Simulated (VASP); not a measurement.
A run of VASP 6.6.1 is set up as follows.

INCAR

```
SYSTEM = NaFeN
PREC = Accurate
ENCUT = 520
EDIFF = 1E-6
ISMEAR = -1
SIGMA = 0.02
LREAL = .FALSE.
LASPH = .TRUE.
NELM = 80
ALGO = Normal
ISIF = 2
LWAVE = .FALSE.
LCHARG = .FALSE.
GGA = PE
NBANDS = 29
```

File KPOINTS:

```
Automatic mesh
0
G
  12 12 4
  0 0 0
```

Contents of POSCAR:

```
NaFeN
1.0
    2.8516243368      0.0000000000      0.0000000000
   -1.4258121684      2.4695791177      0.0000000000
    0.0000000000      0.0000000000      9.3327062359
Na Fe N
2 2 2
Direct
    0.6666666667      0.3333333333      0.7625300375
    0.3333333333      0.6666666667      0.2625300375
    0.0000000000      0.0000000000      0.5135790305
    0.0000000000      0.0000000000      0.0135790305
    0.3333333333      0.6666666667      0.5685309320
    0.6666666667      0.3333333333      0.0685309320
```

Potentials or basis: VASP PAW PBE potentials, release 64 (Na_pv, Fe, N).

Run with:

```console
$ cat potpaw_PBE.64/Na_pv/POTCAR potpaw_PBE.64/Fe/POTCAR potpaw_PBE.64/N/POTCAR > POTCAR
$ mpirun -np 1 vasp_std > vasp.out
```

**Question.** What does it give for the largest force?

**Answer.** 0.487 eV/Å.

**Question.** Predict the band gap on the k mesh.

**Answer.** 0.32 eV (least direct gap 0.37 eV).

**Question.** Estimate the pressure.

**Answer.** 25.1 GPa.

Stress tensor (GPa, compression positive):
```
30.18  0.00  0.00
 0.00 30.18  0.00
 0.00  0.00 15.00
```

Caveat: the cell differs from its parent crystal (strain -4.1%); the stress differs along the axes, from 15 to 30 GPa. Spin polarisation is off, so any magnetic state and its effect on volume and gap are missing.

Time and hardware: the PBE single point behind this (6 atoms in its input) took 59 s (wall time) on one MPI rank of AMD EPYC 9R45 (Zen 5). The host was shared with other jobs.
